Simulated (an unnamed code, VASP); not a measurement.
## Two plane-wave programs on Mg2C3

```
Mg C
1.0
     3.60624    0.00000    0.00000
    -1.80312    3.12310    0.00000
     0.00000    0.00000    5.61072
Mg C
2 3
Direct
  0.33333 0.66667 0.24500
  0.66667 0.33333 0.75500
  0.00000 0.00000 0.00000
  0.33333 0.66667 0.64500
  0.66667 0.33333 0.35500
```

Alike in both runs: task relaxation of cell and atoms; functional PBE; k mesh 6 × 6 × 4; occupations gaussian, width 0.1 eV; no spin polarisation.

|  | VASP | unnamed code |
| --- | --- | --- |
| version | VASP 6.6.1 | unnamed code |
| potentials or method | VASP PAW PBE potentials, release 64 (Mg, C), cutoff 600 eV | scalar-relativistic, plane waves, PAW |
| valence electrons in the cell | 16 | 32 |

|  | VASP | unnamed code | unnamed code less VASP |
| --- | --- | --- | --- |
| gap on the k mesh at the Fermi level, each at its own relaxed structure (eV) | none | none | - |
| relaxed volume (Å³/atom) | 9.46 | 9.50 | +0.039 |
| relaxed length of the cell vector where the two differ most in proportion (Å) | 7.164 | 7.195 | +0.0310 |

A gap of «none» marks a metal or a gap that the smearing closes. VASP's potentials hold 16 valence electrons a cell and the unnamed code's 32, so a difference there can come from the potentials and not from the codes.

Noted on VASP's run: the volume moved by over 15 %.

How long it took:

- unnamed code: 73 s of wall time on 1 thread of an Intel Xeon Platinum 8259CL (Skylake/Cascade Lake), started by `dft run input.yaml --threads 1 --pin off --max-ram 2560MiB --backend cpu --events-out ev --progress --plain --runs-dir out`.

Each run was timed once on a shared host, so it is rough. The unnamed code's time covers its whole relaxation, of 20 steps. The unnamed code was a development build.
